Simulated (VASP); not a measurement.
# K in VASP: single point with PBE

Aim: the single point of K with PBE.

Everything below comes from runs of VASP 6.6.1. Logs are shortened: lines on timing, memory, paths and dates and some standing lists are left out, and cuts for length are marked.

## (1) The cell of the first run

The cell holds a sublattice, 1 atom: a = 8.082 Å, b = 8.082 Å, c = 8.082 Å, α = 60.00°, β = 60.00°, γ = 60.00°.

## (2) Single point, PBE

File INCAR:

```
PREC = Accurate ; ENCUT = 400
EDIFF = 1E-6 ; ISMEAR = 0
SIGMA = 0.1 ; LREAL = False
LASPH = True ; NELM = 120
ALGO = Normal ; ISIF = 2
LWAVE = False ; LCHARG = False
GGA = PE ; NBANDS = 10
GGA_COMPAT = False
```

File KPOINTS:

```
regular mesh
0
Gamma
  4 4 4
```

File POSCAR:

```
K
1.0
    0.0000000000      5.7146830000      5.7146830000
    5.7146830000      0.0000000000      5.7146830000
    5.7146830000      5.7146830000      0.0000000000
K
1
Direct
    0.5000000000      0.5000000000      0.5000000000
```

Potentials or basis: VASP PAW PBE potentials, release 64 (K_sv).

Run with:

```
> cat potpaw_PBE.64/K_sv/POTCAR > POTCAR
> mpirun -np 1 vasp_std > vasp.out
```

OUTCAR:

```text
PREC = Accurate
   ENCUT = 400
   EDIFF = 1E-6
   ISMEAR = 0
   LREAL = False
   LASPH = True
   NELM = 120
   ISIF = 2
   GGA = PE

 ion  position               nearest neighbor table
   1  0.500  0.500  0.500-

  LATTYP: Found a face centered cubic cell.
 ALAT       =    11.4293660000

  Lattice vectors:

 A1 = (   0.0000000000,   5.7146830000,   5.7146830000)
 A2 = (   5.7146830000,   0.0000000000,   5.7146830000)
 A3 = (   5.7146830000,   5.7146830000,   0.0000000000)

Analysis of symmetry for initial positions (statically):
=====================================================================
 Subroutine PRICEL returns:
 Original cell was already a primitive cell.

 Routine SETGRP: Setting up the symmetry group for a
 face centered cubic supercell.

 Subroutine GETGRP returns: Found 48 space group operations
 (whereof 48 operations were pure point group operations)
 out of a pool of 48 trial point group operations.

The static configuration has the point symmetry O_h .

Analysis of symmetry for dynamics (positions and initial velocities):
=====================================================================
 Subroutine PRICEL returns:
 Original cell was already a primitive cell.

 Routine SETGRP: Setting up the symmetry group for a
 face centered cubic supercell.

 Subroutine GETGRP returns: Found 48 space group operations
 (whereof 48 operations were pure point group operations)
 out of a pool of 48 trial point group operations.

The dynamic configuration has the point symmetry O_h .

 Subroutine INISYM returns: Found 48 space group operations
 (whereof 48 operations are pure point group operations),
 and found     1 'primitive' translations

----------------------------------------------------------------------------------------

                                     Primitive cell

  volume of cell :     373.2557

  direct lattice vectors                    reciprocal lattice vectors
     0.000000000  5.714683000  5.714683000    -0.087493917  0.087493917  0.087493917
     5.714683000  0.000000000  5.714683000     0.087493917 -0.087493917  0.087493917
     5.714683000  5.714683000  0.000000000     0.087493917  0.087493917 -0.087493917

  length of vectors
     8.081782203  8.081782203  8.081782203     0.151543910  0.151543910  0.151543910

  position of ions in fractional coordinates (direct lattice)
     0.500000000  0.500000000  0.500000000

  ion indices of the primitive-cell ions
[... 61 lines left out ...]
   IBRION =     -1    ionic relax: 0-MD 1-quasi-New 2-CG
   NFREE  =      0    steps in history (QN), initial steepest desc. (CG)
   ISIF   =      2    stress and relaxation
   ISYM   =      2    0-nonsym 1-usesym 2-fastsym
   POTIM  = 0.5000    time-step for ionic-motion
   TEBEG  =    0.0;   TEEND  =   0.0 temperature during run
   PSTRESS=    0.0 pullay stress
   NELECT =       9.0000    total number of electrons
   NUPDOWN=      -1.0000    fix difference up-down
   EMIN   =  10.00;   EMAX   =-10.00  energy-range for DOS
   EFERMI =   0.00;   METHOD = LEGACY
   ISMEAR =     0;   SIGMA  =   0.10  broadening in eV -4-tet -1-fermi 0-gaus
   EFERMI_NEDOS =   21; number of points for ismear=-14 and -15
   IALGO  =     38    algorithm
   IMIX   =      4    mixing-type and parameters
     AMIX     =   0.40;   BMIX     =  1.00
     AMIX_MAG =   1.60;   BMIX_MAG =  1.00
  volume/ion in A,a.u.               =     373.26      2518.85
  Fermi-wavevector in a.u.,A,eV,Ry     =   0.472955  0.893756  3.043444  0.223687
  Thomas-Fermi vector in A             =   1.466439
   LORBIT       =      0    0 simple, 1 ext, 2 COOP (PROOUT), +10 PAW based schemes
   GGA     = PE    functional components
   LHFCALC =     F    Hartree Fock is set to
   AEXX    =    0.0000 exact exchange contribution
   IVDW    =     0    specifies the selected vdW correction
   LEPSILON=     F    determine dielectric tensor
   LRPA    =     F    only Hartree local field effects (RPA)
 non-spin polarized calculation
 Gauss-broadening in eV      SIGMA  =   0.10
  energy-cutoff  :      400.00
  volume of cell :      373.26
 maximum number of plane-waves:      6855
 NGX is ok and might be reduce to    54
   NGX = 27   NGY = 27   NGZ = 27

 number of electron       9.0000000 magnetization

 Free energy of the ion-electron system (eV)
  ---------------------------------------------------
  ext. energy  EPLUGINS =         0.00000000
  ---------------------------------------------------
  free energy    TOTEN  =        -0.24022128 eV

  energy without entropy =       -0.21752404  energy(sigma->0) =       -0.22887266

 E-fermi :  -1.7503     XC(G=0):  -2.7918

 val. band max:       -1.7610923343   @ k =   0.5000   0.0000   0.0000
 cond. band min:      -1.6846828237   @ k =   0.5000   0.2500   0.0000
 fundamental gap:      0.0764095107
 Fermi energy:        -1.7502710545

 k-point     1 :       0.0000    0.0000    0.0000
  band No.  band energies     occupation
      1     -34.9707      2.00000
      2     -18.4335      2.00000
      3     -18.4335      2.00000
      4     -18.4335      2.00000
      5      -2.3286      2.00000
      6       0.8837      0.00000
      7       0.8837      0.00000
      8       0.8946      0.00000
      9       0.9129      0.00000
     10       0.9129      0.00000
[... 79 lines left out ...]
 k-point     8 :      -0.2500    0.5000    0.2500
  band No.  band energies     occupation
      1     -34.9707      2.00000
      2     -18.4335      2.00000
      3     -18.4335      2.00000
      4     -18.4335      2.00000
      5      -1.4822      0.00015
      6      -0.6238      0.00000
      7      -0.6238      0.00000
      8      -0.4217      0.00000
      9       1.2020      0.00000
     10       1.2048      0.00000

------------------------ aborting loop because EDIFF is reached ----------------------------------------

  FORCE on cell =-STRESS in cart. coord.  units (eV):
  Direction    XX          YY          ZZ          XY          YZ          ZX
  --------------------------------------------------------------------------------------
  -------------------------------------------------------------------------------------
  Total       -0.4007035     -0.4007035     -0.4007035      0.0000000     -0.0000000      0.0000000
  in kB       -1.7199953     -1.7199953     -1.7199953      0.0000000     -0.0000000      0.0000000
  external PRESSURE =      -1.7199953 kB  Pullay stress =       0.0000000 kB

 VOLUME and BASIS-vectors are now :
 -----------------------------------------------------------------------------
  energy-cutoff  :      400.00
  volume of cell :      373.26
      direct lattice vectors                 reciprocal lattice vectors
     0.000000000  5.714683000  5.714683000    -0.087493917  0.087493917  0.087493917
     5.714683000  0.000000000  5.714683000     0.087493917 -0.087493917  0.087493917
     5.714683000  5.714683000  0.000000000     0.087493917  0.087493917 -0.087493917

 POSITION                                       TOTAL-FORCE (eV/Angst)
 -----------------------------------------------------------------------------------
      5.71468      5.71468      5.71468         0.000000     -0.000000      0.000000
 -----------------------------------------------------------------------------------
    total drift:                                0.000000      0.000000     -0.000000

  FREE ENERGIE OF THE ION-ELECTRON SYSTEM (eV)
  ---------------------------------------------------
  free  energy   TOTEN  =        -0.2402212824 eV

  energy  without entropy=       -0.2175240388  energy(sigma->0) =       -0.22887266
```

stdout:

```text
POSCAR found type information on POSCAR K
 POSCAR found :  1 types and       1 ions
 scaLAPACK will be used
 LDA part: xc-table for (Slater+PW92), standard interpolation
 POSCAR, INCAR and KPOINTS ok, starting setup
 FFT: planning ... GRIDC
 FFT: planning ... GRID_SOFT
 FFT: planning ... GRID
 WAVECAR not read
 entering main loop
```

It took 72 s on 1 thread of AMD EPYC 7R13, shared host; peak memory 0.34 GiB.

What came out:

* Free energy: -0.2402 eV
* Pressure: -0.2 GPa
* Band gap on the k mesh: zero (an odd number of electrons rules out a gap without spin polarisation)

The gap in the log of VASP goes by the Fermi energy; the results here count the filled bands.